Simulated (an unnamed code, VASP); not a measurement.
## CdO in VASP and in the unnamed code

File INCAR:

```
SYSTEM = CdO
  PREC = Accurate
  ENCUT = 700
  EDIFF = 1E-6
  ISMEAR = -1
  SIGMA = 0.05
  LREAL = .FALSE.
  LASPH = .TRUE.
  NELM = 120
  ALGO = Normal
  ISIF = 2
  LWAVE = .FALSE.
  LCHARG = .TRUE.
  LELF = .TRUE.
  LVHAR = .TRUE.
  NBANDS = 20
  GGA_COMPAT = .FALSE.
```

Contents of KPOINTS:

```
regular mesh
0
G
  10 10 10
  0 0 0
```

POSCAR

```
CdO
1.0
    0.0000000000      2.3495000000      2.3495000000
    2.3495000000      0.0000000000      2.3495000000
    2.3495000000      2.3495000000      0.0000000000
Cd O
1 1
Direct
    0.0000000000      0.0000000000      0.0000000000
    0.5000000000      0.5000000000      0.5000000000
```

Contents of input.yaml:

```yaml
crystal:
  lattice:
    - [0.0, 2.3495, 2.3495]
    - [2.3495, 0.0, 2.3495]
    - [2.3495, 2.3495, 0.0]
  atoms:
    - { symbol: Cd, position: [0.0, 0.0, 0.0] }
    - { symbol: O, position: [0.5, 0.5, 0.5] }
hamiltonian:
  xc: lda
  pseudopotentials: { kind: paw }
kpoints:
  mp_grid: { grid: [10, 10, 10] }
  band_path:
    path:
      - [[0.0, 0.0, 0.0], [0.5, 0.0, 0.5], [0.5, 0.25, 0.75], [0.375, 0.375, 0.75], [0.0, 0.0, 0.0], [0.5, 0.5, 0.5], [0.625, 0.25, 0.625], [0.5, 0.25, 0.75], [0.5, 0.5, 0.5], [0.375, 0.375, 0.75]]
      - [[0.625, 0.25, 0.625], [0.5, 0.0, 0.5]]
    npoints: 14
scf:
  occupations: { method: fermi_dirac, width: 0.05 }
  n_extra_bands: 6
output:
  forces: true
  stress: true
  eigenvalues: true
  fatbands: true
```

Alike in both runs: functional LDA; k mesh 10 × 10 × 10; occupations fermi-dirac, width 0.05 eV; no spin polarisation.

|  | VASP | unnamed code |
| --- | --- | --- |
| version | VASP 6.6.1 | unnamed code |
| potentials or method | VASP PAW LDA potentials, release 64 (Cd_sv_GW, O) | unnamed-code PAW |
| plane-wave cutoff (eV) | 700 | 420 |
| valence electrons in the cell | 26 | 26 |
| task | single point | band structure |

```tsv
	VASP	unnamed code	unnamed code less VASP
gap on the k mesh at the Fermi level (eV)	none	none	-
pressure (GPa)	-6.0	-6.1	-0.14
```

LDA's correlation is that of Perdew and Zunger in VASP and of Perdew and Wang (1992) in the unnamed code. A gap of «none» marks a metal or a gap that the smearing closes.

Run times:

|  | VASP | unnamed code |
| --- | --- | --- |
| wall time | not given | 3.1 s |
| run on | 1 core | 1 thread |
| processor | AMD EPYC 7R13 (Zen 3) | Intel Xeon at 2.3 GHz |
| launch command | `mpirun -np 1 vasp_std > vasp.out` | `dft run input.yaml --threads 1 --pin off --max-ram 3584MiB --backend cpu --events-out ev --progress --plain --runs-dir out` |

Each time is that of a single run on a host shared with other jobs, which can slow it. A run may also have computed things that aren't shown. The unnamed code was a development build.
